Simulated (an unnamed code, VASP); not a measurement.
Two plane-wave programs on CuCl3

The input INCAR:

```
PREC = Accurate ; ENCUT = 520
EDIFF = 1E-6 ; ISMEAR = 0
SIGMA = 0.05 ; LREAL = F
LASPH = T ; NELM = 150
ALGO = Normal ; ISIF = 2
LWAVE = F ; LCHARG = F
ISPIN = 2 ; MAGMOM = 2 0 0 0
LORBIT = 11 ; LMAXMIX = 4
LDAU = T ; LDAUTYPE = 2
LDAUL = 2 -1 ; LDAUU = 6 0
LDAUJ = 0 0 ; LDAUPRINT = 1
GGA = PE ; NBANDS = 28
```

Contents of KPOINTS:

```
Automatic mesh
0
Gamma
  4 4 4
```

File POSCAR:

```
CuCl3
1.0
    4.7311267300      0.0000000000      0.0000000000
    0.0000000000      4.7311267300      0.0000000000
    0.0000000000      0.0000000000      4.7311267300
Cu Cl
1 3
Direct
    0.0000000000      0.0000000000      0.0000000000
    0.5000000000      0.0000000000      0.0000000000
    0.0000000000      0.0000000000      0.5000000000
    0.0000000000      0.5000000000      0.0000000000
```

Input for the unnamed code:

```yaml
crystal:
  lattice:
    - [4.73112673, 0.0, 0.0]
    - [0.0, 4.73112673, 0.0]
    - [0.0, 0.0, 4.73112673]
  atoms:
    - { symbol: Cu, position: [0.0, 0.0, 0.0], spin: 2.0 }
    - { symbol: Cl, position: [0.5, 0.0, 0.0] }
    - { symbol: Cl, position: [0.0, 0.0, 0.5] }
    - { symbol: Cl, position: [0.0, 0.5, 0.0] }
basis:
  ecutwfc: 420
  ecutrho_ratio: 4
kpoints:
  mp_grid: { grid: [4, 4, 4] }
hamiltonian:
  xc: pbe
  hubbard: { sites: [{ site: 0, l: d, u_eff: 6.0 }] }
scf:
  occupations: { method: gaussian, width: 0.05 }
  lower_state_search: "off"
  max_iter: 150
output:
  forces: true
  stress: true
  eigenvalues: true
  populations: true
  hubbard: { sites: [{ site: 0, l: d }] }
magnetization:
  spin_polarized: true
```

Alike in both runs: task single point; functional PBE; k mesh 4 × 4 × 4; occupations gaussian, width 0.05 eV; collinear spin; Hubbard terms Cu d U = 6.0 eV.

|  | VASP | unnamed code |
| --- | --- | --- |
| version | VASP 6.6.1 | unnamed code |
| potentials or method | VASP PAW PBE potentials, release 64 (Cu, Cl), cutoff 520 eV | scalar-relativistic, plane waves, PAW |
| valence electrons in the cell | 32 | 40 |

The unnamed code gave:

```
gap on the k mesh at the Fermi level (eV)                     : none
pressure (GPa)                                                : 0.2
net moment per atom (μB)                                      : 0.16
size of the moment on the site where the two differ most (μB) : 0.12
```

Estimate VASP's values.

gap on the k mesh at the Fermi level (eV): none; pressure (GPa): -0.3; net moment per atom (μB): 0.32; size of the moment on the site where the two differ most (μB): 0.42.

The net moments are unlike, so the other rows may belong to different states. Site moments also hang on the region over which each program counts them. The programs project onto different local orbitals, so the same U acts differently, and such runs can settle in different states. A gap of «none» marks a metal or a gap that the smearing closes. VASP's potentials hold 32 valence electrons a cell and the unnamed code's 40, so a difference there can come from the potentials and not from the codes. The unnamed code's warnings: filled band counts differ across k points.

Time and hardware:

- unnamed code: 28 s of wall time on 2 threads of an Arm Neoverse N1, started by `dft run input.yaml --threads 2 --pin off --max-ram 3072MiB --backend cpu --events-out ev --progress --plain --runs-dir out`.

Each run was timed once on a host shared with other jobs, which can slow it. A time includes anything else that the run computed. The unnamed code was a development build. These times show the scale of the cost.
